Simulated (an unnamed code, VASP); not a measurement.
## One calculation of I, two programs

```xyz
12
Lattice="4.5070 2.6021 9.6797 -4.5070 2.6021 9.6797 0.0000 -5.2043 9.6797" Properties=species:S:1:pos:R:3 pbc="T T T"
I    -2.1172    1.2223    6.2038
I     0.0000   -2.4447    6.2038
I     2.1172    1.2223    6.2038
I     2.1172   -1.2223   22.8352
I    -2.1172   -1.2223   22.8352
I     0.0000    2.4447   22.8352
I    -1.6739    0.9664    9.5547
I     0.0000   -1.9329    9.5547
I     1.6739    0.9664    9.5547
I     1.6739   -0.9664   19.4843
I    -1.6739   -0.9664   19.4843
I     0.0000    1.9329   19.4843
```

Alike in both runs: functional PBE; k mesh 3 × 3 × 3; occupations gaussian, width 0.1 eV; no spin polarisation.

The unnamed code relaxed the structure, and its values are those at the end. VASP's run is a single point on that final structure, the one shown.

|  | VASP | unnamed code |
| --- | --- | --- |
| version | VASP 6.6.1 | unnamed code |
| potentials or method | VASP PAW PBE potentials, release 64 (I) | scalar-relativistic, plane waves, PAW |
| plane-wave cutoff (eV) | 520 | 420 |
| valence electrons in the cell | 84 | 204 |

VASP gave:

* gap on the k mesh at the Fermi level (eV): none
* pressure (GPa): 0.0
* rms of the force components (eV/Å): 0.008

Task: Which values does the unnamed code return?

Result: gap on the k mesh at the Fermi level (eV): none; pressure (GPa): 0.1; rms of the force components (eV/Å): 0.008.

A gap of «none» marks a metal or a gap that the smearing closes. VASP's potentials hold 84 valence electrons a cell and the unnamed code's 204, so a difference there can come from the potentials and not from the codes.

Spin-orbit coupling is off throughout.
